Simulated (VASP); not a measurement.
# BN: single point with PBE+D3(BJ)

BN:

```xyz
4
Lattice="2.5012 0.0000 0.0000 -1.2506 2.1661 0.0000 0.0000 0.0000 6.2452" Properties=species:S:1:pos:R:3 pbc="T T T"
B     0.0000    1.4441    1.5613
B     1.2506    0.7220    4.6839
N     0.0000    1.4441    4.6839
N     1.2506    0.7220    1.5613
```

| Property | Result |
| --- | --- |
| Program | VASP 6.6.1 |
| Task | single point |
| Functional | PBE |
| Dispersion | D3(BJ) |
| Potentials or basis | VASP PAW PBE potentials, release 64 (B, N) |
| Cutoff | 600 eV |
| k mesh | 12 × 12 × 4 |
| Occupations | gaussian, width 0.02 eV |
| Spin | no spin polarisation |
| Dipole correction | no |
| Further INCAR settings | ALGO = Normal; EDIFF = 1e-06; NBANDS = 16 |

| Item | Value |
| --- | --- |
| Pressure | 2.2 GPa |
| Band gap on the k mesh | 4.15 eV (least direct gap 4.49 eV) |
| Dispersion energy per atom | -0.152 eV |

Stress tensor (GPa, compression positive):
```
2.31 0.00 0.00
0.00 2.31 0.00
0.00 0.00 2.08
```

Levels at points of the mesh, in eV from the valence-band top:
```csv
k point,band 6,band 7,band 8,band 9,band 10,band 11
"(0.00, 0.00, 0.00)",-1.39,-1.33,-1.33,5.64,10.98,11.48
"(0.50, 0.00, 0.00)",-4.11,-1.73,-0.35,4.15,5.90,9.58
"(0.00, 0.00, 0.50)",-1.36,-1.36,-1.36,8.35,8.35,11.58
"(0.50, 0.00, 0.50)",-4.17,-0.99,-0.99,4.67,4.67,9.94
```

Run time: 32 s on 1 thread of Intel Xeon 8481C, with other jobs on the host, peak memory 0.18 GiB.

A k mesh can miss the band edges.
